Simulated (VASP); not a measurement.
# CdF2 (I4/mmm) in VASP: notebook, part 2 of 2

VASP 6.6.1.

### 4 Electric field gradients, LDA (zz strain of -1 %)

Contents of INCAR:

```
SYSTEM = CdF2
  PREC = Accurate
  ENCUT = 520
  EDIFF = 1E-8
  ISMEAR = -1
  SIGMA = 0.02
  LREAL = .False.
  LASPH = .True.
  NELM = 80
  ALGO = Normal
  ISIF = 2
  LWAVE = .False.
  LCHARG = .False.
  LEFG = .True.
  NBANDS = 20
```

Contents of KPOINTS:

```
regular mesh
0
Gamma
  8 8 8
  0 0 0
```

Contents of POSCAR:

```
CdF2
1.0
    0.0000000000      2.6940000000      2.6670600000
    2.6940000000      0.0000000000      2.6670600000
    2.6940000000      2.6940000000      0.0000000000
Cd F
1 2
Direct
    0.0000000000      0.0000000000      0.0000000000
    0.2500000000      0.2500000000      0.2500000000
    0.7500000000      0.7500000000      0.7500000000
```

Potentials or basis: VASP PAW LDA potentials, release 64 (Cd, F).

Run with:

```console
cat potpaw_LDA.64/Cd/POTCAR potpaw_LDA.64/F/POTCAR > POTCAR
mpirun -np 1 vasp_std > vasp.out
```

OUTCAR:

```text
SYSTEM = CdF2
   PREC = Accurate
   ENCUT = 520
   EDIFF = 1E-8
   ISMEAR = -1
   LREAL = .False.
   LASPH = .True.
   NELM = 80
   ISIF = 2

 ion  position               nearest neighbor table
   1  0.000  0.000  0.000-   2 2.33   3 2.33   3 2.33   3 2.33   3 2.33   2 2.33   2 2.33   2 2.33

   2  0.250  0.250  0.250-   1 2.33   1 2.33   1 2.33   1 2.33
   3  0.750  0.750  0.750-   1 2.33   1 2.33   1 2.33   1 2.33

  LATTYP: Found a body centered tetragonal cell.
 ALAT       =     3.8098913370
 C/A-ratio  =     1.4000714267

  Lattice vectors:

 A1 = (   0.0000000000,  -2.6940000000,  -2.6670600000)
 A2 = (   0.0000000000,   2.6940000000,  -2.6670600000)
 A3 = (   2.6940000000,   0.0000000000,   2.6670600000)

Analysis of symmetry for initial positions (statically):
=====================================================================
 Subroutine PRICEL returns:
 Original cell was already a primitive cell.

 Routine SETGRP: Setting up the symmetry group for a
 body centered tetragonal supercell.

 Subroutine GETGRP returns: Found 16 space group operations
 (whereof 16 operations were pure point group operations)
 out of a pool of 16 trial point group operations.

The static configuration has the point symmetry D_4h.

Analysis of symmetry for dynamics (positions and initial velocities):
=====================================================================
 Subroutine PRICEL returns:
 Original cell was already a primitive cell.

 Routine SETGRP: Setting up the symmetry group for a
 body centered tetragonal supercell.

 Subroutine GETGRP returns: Found 16 space group operations
 (whereof 16 operations were pure point group operations)
 out of a pool of 16 trial point group operations.

The dynamic configuration has the point symmetry D_4h.

 Subroutine INISYM returns: Found 16 space group operations
 (whereof 16 operations are pure point group operations),
 and found     1 'primitive' translations

----------------------------------------------------------------------------------------

                                     Primitive cell

  volume of cell :      38.7131

  direct lattice vectors                    reciprocal lattice vectors
     0.000000000  2.694000000  2.667060000    -0.185597624  0.185597624  0.187472348
     2.694000000  0.000000000  2.667060000     0.185597624 -0.185597624  0.187472348
     2.694000000  2.694000000  0.000000000     0.185597624  0.185597624 -0.187472348

  length of vectors
     3.790889743  3.790889743  3.809891337     0.322550519  0.322550519  0.322550519

  position of ions in fractional coordinates (direct lattice)
     0.000000000  0.000000000  0.000000000
     0.250000000  0.250000000  0.250000000
     0.750000000  0.750000000  0.750000000

  ion indices of the primitive-cell ions
   primitive index   ion index
[... 79 lines left out ...]
   IBRION =     -1    ionic relax: 0-MD 1-quasi-New 2-CG
   NFREE  =      0    steps in history (QN), initial steepest desc. (CG)
   ISIF   =      2    stress and relaxation
   ISYM   =      2    0-nonsym 1-usesym 2-fastsym
   POTIM  = 0.5000    time-step for ionic-motion
   TEBEG  =    0.0;   TEEND  =   0.0 temperature during run
   PSTRESS=    0.0 pullay stress
   NELECT =      26.0000    total number of electrons
   NUPDOWN=      -1.0000    fix difference up-down
   EMIN   =  10.00;   EMAX   =-10.00  energy-range for DOS
   EFERMI =   0.00;   METHOD = LEGACY
   ISMEAR =    -1;   SIGMA  =   0.02  broadening in eV -4-tet -1-fermi 0-gaus
   EFERMI_NEDOS =   21; number of points for ismear=-14 and -15
   IALGO  =     38    algorithm
   IMIX   =      4    mixing-type and parameters
     AMIX     =   0.40;   BMIX     =  1.00
     AMIX_MAG =   1.60;   BMIX_MAG =  1.00
  volume/ion in A,a.u.               =      12.90        87.08
  Fermi-wavevector in a.u.,A,eV,Ry     =   1.433662  2.709227 27.965215  2.055385
  Thomas-Fermi vector in A             =   2.553155
   LORBIT       =      0    0 simple, 1 ext, 2 COOP (PROOUT), +10 PAW based schemes
   GGA     = CA    functional components
   LHFCALC =     F    Hartree Fock is set to
   AEXX    =    0.0000 exact exchange contribution
   IVDW    =     0    specifies the selected vdW correction
   LEPSILON=     F    determine dielectric tensor
   LRPA    =     F    only Hartree local field effects (RPA)
 non-spin polarized calculation
  energy-cutoff  :      520.00
  volume of cell :       38.71
 maximum number of plane-waves:      1052
   NGX = 15   NGY = 15   NGZ = 15

 number of electron      25.9999997 magnetization

 Free energy of the ion-electron system (eV)
  ---------------------------------------------------
  ext. energy  EPLUGINS =         0.00000000
  ---------------------------------------------------
  free energy    TOTEN  =       -12.72423490 eV

  energy without entropy =      -12.72423490  energy(sigma->0) =      -12.72423490

 E-fermi :  -1.1355     XC(G=0): -11.1815

 val. band max:       -1.5775657937   @ k =  -0.2500   0.5000   0.2500
 cond. band min:       1.2482890212   @ k =   0.0000   0.0000   0.0000
 fundamental gap:      2.8258548149
 Fermi energy:        -1.1354634275

 k-point     1 :       0.0000    0.0000    0.0000
  band No.  band energies     occupation
      1     -22.0876      2.00000
      2     -20.8752      2.00000
      3      -7.2611      2.00000
      4      -7.2611      2.00000
      5      -7.2574      2.00000
      6      -5.9373      2.00000
[... 541 lines left out ...]
     19      17.4021      0.00000
     20      18.9760      0.00000

 [... further k-points ...]

------------------------ aborting loop because EDIFF is reached ----------------------------------------

  FORCE on cell =-STRESS in cart. coord.  units (eV):
  Direction    XX          YY          ZZ          XY          YZ          ZX
  --------------------------------------------------------------------------------------
  -------------------------------------------------------------------------------------
  Total       -0.9746090     -0.9746090     -0.7012266      0.0000000     -0.0000000     -0.0000000
  in kB      -40.3350886    -40.3350886    -29.0209070      0.0000000     -0.0000000     -0.0000000
  external PRESSURE =     -36.5636948 kB  Pullay stress =       0.0000000 kB

 VOLUME and BASIS-vectors are now :
 -----------------------------------------------------------------------------
  energy-cutoff  :      520.00
  volume of cell :       38.71
      direct lattice vectors                 reciprocal lattice vectors
     0.000000000  2.694000000  2.667060000    -0.185597624  0.185597624  0.187472348
     2.694000000  0.000000000  2.667060000     0.185597624 -0.185597624  0.187472348
     2.694000000  2.694000000  0.000000000     0.185597624  0.185597624 -0.187472348

 POSITION                                       TOTAL-FORCE (eV/Angst)
 -----------------------------------------------------------------------------------
      0.00000      0.00000      0.00000        -0.000000     -0.000000      0.000000
      1.34700      1.34700      1.33353        -0.000000     -0.000000     -0.000000
      4.04100      4.04100      4.00059         0.000000      0.000000      0.000000
 -----------------------------------------------------------------------------------
    total drift:                                0.000000      0.000000      0.000000

  FREE ENERGIE OF THE ION-ELECTRON SYSTEM (eV)
  ---------------------------------------------------
  free  energy   TOTEN  =       -12.7242349043 eV

  energy  without entropy=      -12.7242349043  energy(sigma->0) =      -12.72423490

 Electric field gradients (V/A^2)
---------------------------------------------------------------------
 ion       V_xx      V_yy      V_zz      V_xy      V_xz      V_yz
---------------------------------------------------------------------
   1      -1.105    -1.105     2.209    -0.002    -0.002    -0.002
   2       1.502     1.502    -3.004     0.007     0.008     0.008
   3       1.502     1.502    -3.004     0.007     0.008     0.008
---------------------------------------------------------------------

 Electric field gradients after diagonalization (V/A^2)
 (convention: |V_zz| > |V_xx| > |V_yy|)
----------------------------------------------------------------------
 ion       V_xx      V_yy      V_zz     asymmetry (V_yy - V_xx)/ V_zz
----------------------------------------------------------------------
   1      -1.106    -1.103     2.209       0.001
   2       1.510     1.495    -3.004       0.005
   3       1.510     1.495    -3.004       0.005
----------------------------------------------------------------------

           NMR quadrupolar parameters

 Cq : quadrupolar parameter    Cq=e*Q*V_zz/h
 eta: asymmetry parameters     (V_yy - V_xx)/ V_zz
 Q  : nuclear electric quadrupole moment in mb (millibarn)
----------------------------------------------------------------------
 ion       Cq(MHz)       eta       Q (mb)
----------------------------------------------------------------------
   1       0.005       0.001       1.000
   2      -0.007       0.005       1.000
   3      -0.007       0.005       1.000
----------------------------------------------------------------------
```

OSZICAR:

```text
N       E                     dE             d eps       ncg     rms          rms(c)
DAV:   1     0.200897254290E+03    0.20090E+03   -0.15463E+04  2416   0.133E+03
DAV:   2    -0.534668999035E+01   -0.20624E+03   -0.19747E+03  2564   0.348E+02
DAV:   3    -0.142384515113E+02   -0.88918E+01   -0.88654E+01  2684   0.792E+01
DAV:   4    -0.142788926962E+02   -0.40441E-01   -0.40439E-01  2568   0.547E+00
DAV:   5    -0.142790373927E+02   -0.14470E-03   -0.14470E-03  2672   0.296E-01    0.101E+01
DAV:   6    -0.127490636640E+02    0.15300E+01   -0.34972E+00  3032   0.357E+01    0.766E+00
DAV:   7    -0.127591919191E+02   -0.10128E-01   -0.70531E-01  2444   0.770E+00    0.434E+00
DAV:   8    -0.127326663230E+02    0.26526E-01   -0.13857E-01  2516   0.332E+00    0.704E-01
DAV:   9    -0.127239622601E+02    0.87041E-02   -0.27710E-02  2968   0.210E+00    0.929E-02
DAV:  10    -0.127242169276E+02   -0.25467E-03   -0.26201E-03  2448   0.520E-01    0.729E-02
DAV:  11    -0.127242389881E+02   -0.22060E-04   -0.81500E-05  2720   0.128E-01    0.331E-02
DAV:  12    -0.127242346931E+02    0.42950E-05   -0.31274E-05  2440   0.523E-02    0.121E-02
DAV:  13    -0.127242349068E+02   -0.21371E-06   -0.21157E-06  2656   0.158E-02    0.138E-03
DAV:  14    -0.127242349043E+02    0.24993E-08   -0.50703E-08  2560   0.253E-03
   1 F= -.12724235E+02 E0= -.12724235E+02  d E =-.336160E-11
```

stdout:

```text
POSCAR found type information on POSCAR CdF
 POSCAR found :  2 types and       3 ions
 scaLAPACK will be used
 LDA part: xc-table for (Slater(with rela. corr.)+CA(PZ))
 , standard interpolation
 POSCAR, INCAR and KPOINTS ok, starting setup
 FFT: planning ... GRIDC
 FFT: planning ... GRID_SOFT
 FFT: planning ... GRID
 WAVECAR not read
 entering main loop
ion   1

ion   2

ion   3
```

It took 21 s on 1 thread of AMD EPYC 9R45 (Zen 5), shared host; peak memory 0.13 GiB.

Results:

```yaml
Free_energy: -12.7242 eV
Pressure: -3.7 GPa
Band_gap_on_the_k_mesh: 2.83 eV (least direct gap 3.29 eV)
Largest_electric_field_gradient_by_atom: Cd +2.2; F -3.0 V/Å²
```

Stress tensor (GPa, compression positive):
```
-4.03  0.00  0.00
 0.00 -4.03  0.00
 0.00  0.00 -2.90
```

Electric field gradients, principal values (V/Å²):
```csv
atom,least,middle,greatest (by size)
1 Cd,-1.103,-1.106,2.209
2 F,1.495,1.510,-3.004
3 F,1.495,1.510,-3.004
```

Caveat: the cell differs from its parent crystal (zz strain of -1 %); the cell stands under tension; without QUAD_EFG the Cq values of the log hold for a quadrupole moment of 1 mb, not for the nuclei. A k mesh can miss the band edges.
